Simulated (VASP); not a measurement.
# Si2Sb5Se (F-43m) in VASP: single point with PBE

Aim: the single point of Si2Sb5Se with PBE.

All numbers are computed with VASP 6.6.1; they aren't measurements. Logs are shortened: lines on timing, memory, paths and dates and some standing lists are left out, and cuts for length are marked.

### 1 The cell of the first run

The structure is cubic, space group F-43m (No. 216). The conventional cell has a = 11.937 Å, b = 11.937 Å, c = 11.937 Å, α = 90.00°, β = 90.00°, γ = 90.00°. Within 3.3 Å of Si (site symmetry -43m) lie 4 Sb at 2.48 Å. Within 3.3 Å of Sb (site symmetry 3m) lie 1 Si at 2.48 Å and 1 Se at 2.69 Å. Within 3.5 Å of Se (site symmetry -43m) lie 4 Sb at 2.69 Å.

The cell was generated, and may not be a known phase.

### 2 Single point, PBE

Contents of INCAR:

```
SYSTEM = Si2Sb5Se
PREC = Accurate
ENCUT = 500
EDIFF = 1E-6
ISMEAR = 0
SIGMA = 0.2
LREAL = .False.
LASPH = .True.
NELM = 120
ALGO = Normal
ISIF = 2
LWAVE = .False.
LCHARG = .True.
GGA = PE
LELF = .True.
LVHAR = .True.
NBANDS = 30
GGA_COMPAT = .False.
```

Contents of KPOINTS:

```
Automatic mesh
0
Gamma
  3 3 3
  0 0 0
```

Contents of POSCAR:

```
Si2Sb5Se
1.0
    0.0000000000      5.9686660588      5.9686660588
    5.9686660588      0.0000000000      5.9686660588
    5.9686660588      5.9686660588      0.0000000000
Si Sb Se
2 5 1
Direct
    0.2500000000      0.2500000000      0.2500000000
    0.0000000000      0.0000000000      0.0000000000
    0.3699139799      0.3699139799      0.3699139799
    0.3699139799      0.3699139799      0.8902580604
    0.3699139799      0.8902580604      0.3699139799
    0.8902580604      0.3699139799      0.3699139799
    0.7500000000      0.7500000000      0.7500000000
    0.5000000000      0.5000000000      0.5000000000
```

Potentials or basis: VASP PAW PBE potentials, release 64 (Si, Sb, Se).

Command:

```
cat potpaw_PBE.64/Si/POTCAR potpaw_PBE.64/Sb/POTCAR potpaw_PBE.64/Se/POTCAR > POTCAR
mpirun -np 1 vasp_std > vasp.out
```

OUTCAR:

```text
SYSTEM = Si2Sb5Se
   PREC = Accurate
   ENCUT = 500
   EDIFF = 1E-6
   ISMEAR = 0
   LREAL = .False.
   LASPH = .True.
   NELM = 120
   ISIF = 2
   GGA = PE

 ion  position               nearest neighbor table
   1  0.250  0.250  0.250-   4 2.48   5 2.48   6 2.48   3 2.48
   2  0.000  0.000  0.000-
   3  0.370  0.370  0.370-   1 2.48   8 2.69
   4  0.370  0.370  0.890-   1 2.48   8 2.69
   5  0.370  0.890  0.370-   1 2.48   8 2.69
   6  0.890  0.370  0.370-   1 2.48   8 2.69
   7  0.750  0.750  0.750-
   8  0.500  0.500  0.500-   3 2.69   4 2.69   5 2.69   6 2.69

  LATTYP: Found a face centered cubic cell.
 ALAT       =    11.9373321176

  Lattice vectors:

 A1 = (   0.0000000000,   5.9686660588,   5.9686660588)
 A2 = (   5.9686660588,   0.0000000000,   5.9686660588)
 A3 = (   5.9686660588,   5.9686660588,   0.0000000000)

Analysis of symmetry for initial positions (statically):
=====================================================================
 Subroutine PRICEL returns:
 Original cell was already a primitive cell.

 Routine SETGRP: Setting up the symmetry group for a
 face centered cubic supercell.

 Subroutine GETGRP returns: Found 24 space group operations
 (whereof 24 operations were pure point group operations)
 out of a pool of 48 trial point group operations.

The static configuration has the point symmetry T_d .

Analysis of symmetry for dynamics (positions and initial velocities):
=====================================================================
 Subroutine PRICEL returns:
 Original cell was already a primitive cell.

 Routine SETGRP: Setting up the symmetry group for a
 face centered cubic supercell.

 Subroutine GETGRP returns: Found 24 space group operations
 (whereof 24 operations were pure point group operations)
 out of a pool of 48 trial point group operations.

The dynamic configuration has the point symmetry T_d .

 Subroutine INISYM returns: Found 24 space group operations
 (whereof 24 operations are pure point group operations),
 and found     1 'primitive' translations

----------------------------------------------------------------------------------------

                                     Primitive cell

  volume of cell :     425.2672

[... 80 lines left out ...]
   LREAL  =      F    real-space projection
   EDIFFG = 0.1E-04   stopping-criterion for IOM
   NSW    =      0    number of steps for IOM
   IBRION =     -1    ionic relax: 0-MD 1-quasi-New 2-CG
   NFREE  =      0    steps in history (QN), initial steepest desc. (CG)
   ISIF   =      2    stress and relaxation
   ISYM   =      2    0-nonsym 1-usesym 2-fastsym
   POTIM  = 0.5000    time-step for ionic-motion
   TEBEG  =    0.0;   TEEND  =   0.0 temperature during run
   PSTRESS=    0.0 pullay stress
   NELECT =      39.0000    total number of electrons
   NUPDOWN=      -1.0000    fix difference up-down
   EMIN   =  10.00;   EMAX   =-10.00  energy-range for DOS
   EFERMI =   0.00;   METHOD = LEGACY
   ISMEAR =     0;   SIGMA  =   0.20  broadening in eV -4-tet -1-fermi 0-gaus
   EFERMI_NEDOS =   21; number of points for ismear=-14 and -15
   IALGO  =     38    algorithm
   IMIX   =      4    mixing-type and parameters
     AMIX     =   0.40;   BMIX     =  1.00
     AMIX_MAG =   1.60;   BMIX_MAG =  1.00
  volume/ion in A,a.u.               =      53.16       358.73
  Fermi-wavevector in a.u.,A,eV,Ry     =   0.738260  1.395108  7.415545  0.545027
  Thomas-Fermi vector in A             =   1.832139
   LORBIT       =      0    0 simple, 1 ext, 2 COOP (PROOUT), +10 PAW based schemes
   GGA     = PE    functional components
   LHFCALC =     F    Hartree Fock is set to
   AEXX    =    0.0000 exact exchange contribution
   IVDW    =     0    specifies the selected vdW correction
   LEPSILON=     F    determine dielectric tensor
   LRPA    =     F    only Hartree local field effects (RPA)
 non-spin polarized calculation
 Gauss-broadening in eV      SIGMA  =   0.20
  energy-cutoff  :      500.00
  volume of cell :      425.27
 maximum number of plane-waves:     10849
 NGX is ok and might be reduce to    64

 number of electron      38.9999998 magnetization

 Free energy of the ion-electron system (eV)
  ---------------------------------------------------
  ext. energy  EPLUGINS =         0.00000000
  ---------------------------------------------------
  free energy    TOTEN  =       -21.55438331 eV

  energy without entropy =      -21.22153337  energy(sigma->0) =      -21.38795834

 E-fermi :   0.9387     XC(G=0):  -6.7305

 val. band max:        0.8710717750   @ k =   0.3333   0.0000   0.0000
 cond. band min:       0.9685506072   @ k =  -0.3333   0.3333   0.0000
 fundamental gap:      0.0974788321
 Fermi energy:         0.9387323493

 k-point     1 :       0.0000    0.0000    0.0000
  band No.  band energies     occupation
      1     -13.1792      2.00000
      2      -9.6189      2.00000
      3      -8.1077      2.00000
      4      -8.1077      2.00000
      5      -8.1077      2.00000
      6      -7.1711      2.00000
[... 121 lines left out ...]
     29       5.0100      0.00000
     30       5.1829      0.00000

------------------------ aborting loop because EDIFF is reached ----------------------------------------

  FORCE on cell =-STRESS in cart. coord.  units (eV):
  Direction    XX          YY          ZZ          XY          YZ          ZX
  --------------------------------------------------------------------------------------
  -------------------------------------------------------------------------------------
  Total       -0.2551533     -0.2551533     -0.2551533     -0.0000000      0.0000000     -0.0000000
  in kB       -0.9612801     -0.9612801     -0.9612801     -0.0000000      0.0000000     -0.0000000
  external PRESSURE =      -0.9612801 kB  Pullay stress =       0.0000000 kB

 VOLUME and BASIS-vectors are now :
 -----------------------------------------------------------------------------
  energy-cutoff  :      500.00
  volume of cell :      425.27
      direct lattice vectors                 reciprocal lattice vectors
     0.000000000  5.968666059  5.968666059    -0.083770812  0.083770812  0.083770812
     5.968666059  0.000000000  5.968666059     0.083770812 -0.083770812  0.083770812
     5.968666059  5.968666059  0.000000000     0.083770812  0.083770812 -0.083770812

 POSITION                                       TOTAL-FORCE (eV/Angst)
 -----------------------------------------------------------------------------------
      2.98433      2.98433      2.98433         0.000000     -0.000000     -0.000000
      0.00000      0.00000      0.00000         0.000000     -0.000000     -0.000000
      4.41579      4.41579      4.41579         0.024734      0.024734      0.024734
      7.52155      7.52155      4.41579        -0.024734     -0.024734      0.024734
      7.52155      4.41579      7.52155        -0.024734      0.024734     -0.024734
      4.41579      7.52155      7.52155         0.024734     -0.024734     -0.024734
      8.95300      8.95300      8.95300         0.000000     -0.000000     -0.000000
      5.96867      5.96867      5.96867         0.000000     -0.000000     -0.000000
 -----------------------------------------------------------------------------------
    total drift:                               -0.000000     -0.000000     -0.000000

  FREE ENERGIE OF THE ION-ELECTRON SYSTEM (eV)
  ---------------------------------------------------
  free  energy   TOTEN  =       -21.5543833136 eV

  energy  without entropy=      -21.2215333740  energy(sigma->0) =      -21.38795834
```

OSZICAR:

```text
N       E                     dE             d eps       ncg     rms          rms(c)
DAV:   1     0.168433798453E+03    0.16843E+03   -0.11691E+04   240   0.916E+02
DAV:   2    -0.421214349537E+01   -0.17265E+03   -0.16720E+03   332   0.140E+02
DAV:   3    -0.223194606185E+02   -0.18107E+02   -0.17604E+02   270   0.486E+01
DAV:   4    -0.228442988353E+02   -0.52484E+00   -0.52174E+00   288   0.964E+00
DAV:   5    -0.228584516080E+02   -0.14153E-01   -0.14149E-01   338   0.172E+00    0.746E+00
DAV:   6    -0.227887956095E+02    0.69656E-01   -0.10483E+01   276   0.577E+00    0.701E+00
DAV:   7    -0.220095926147E+02    0.77920E+00   -0.15603E+01   288   0.424E+00    0.472E+00
DAV:   8    -0.216540340259E+02    0.35556E+00   -0.24744E+00   282   0.170E+00    0.321E+00
DAV:   9    -0.215528710400E+02    0.10116E+00   -0.52774E-01   276   0.986E-01    0.121E+00
DAV:  10    -0.215567024833E+02   -0.38314E-02   -0.44699E-02   276   0.528E-01    0.407E-01
DAV:  11    -0.215543003309E+02    0.24022E-02   -0.44824E-02   300   0.213E-01    0.174E-01
DAV:  12    -0.215542091637E+02    0.91167E-04   -0.38661E-03   276   0.974E-02    0.555E-02
DAV:  13    -0.215544203675E+02   -0.21120E-03   -0.86089E-04   270   0.664E-02    0.497E-02
DAV:  14    -0.215543732450E+02    0.47123E-04   -0.41668E-04   290   0.261E-02    0.839E-03
DAV:  15    -0.215543803846E+02   -0.71396E-05   -0.12869E-05   270   0.129E-02    0.416E-03
DAV:  16    -0.215543831576E+02   -0.27730E-05   -0.45464E-06   276   0.733E-03    0.249E-03
DAV:  17    -0.215543833136E+02   -0.15598E-06   -0.13917E-06   174   0.248E-03
   1 F= -.21554383E+02 E0= -.21387958E+02  d E =-.332850E+00
```

stdout:

```text
POSCAR found type information on POSCAR SiSbSe
 POSCAR found :  3 types and       8 ions
 scaLAPACK will be used
 LDA part: xc-table for (Slater+PW92), standard interpolation
 POSCAR, INCAR and KPOINTS ok, starting setup
 FFT: planning ... GRIDC
 FFT: planning ... GRID_SOFT
 FFT: planning ... GRID
 WAVECAR not read
 entering main loop
```

It took 2.2 min on 1 thread of Intel Xeon 8481C, shared host; peak memory 0.57 GiB.

What came out:

| Item | Value |
| --- | --- |
| Free energy | -21.5544 eV |
| Pressure | -0.1 GPa |
| Largest force | 0.043 eV/Å |
| Band gap on the k mesh | zero (an odd number of electrons rules out a gap without spin polarisation) |

Forces in eV/Å, atoms in the order of the input:
```
Si   0.000  0.000  0.000
Si   0.000  0.000  0.000
Sb   0.025  0.025  0.025
Sb  -0.025 -0.025  0.025
Sb  -0.025  0.025 -0.025
Sb   0.025 -0.025 -0.025
Sb   0.000  0.000  0.000
Se   0.000  0.000  0.000
```

Caveat: spin-orbit coupling is left out, which moves the levels of the heavy elements; an odd number of electrons without spin polarisation forces a metal; a magnetic or distorted state may lie lower.

The gap in the log of VASP goes by the Fermi energy; the results here count the filled bands.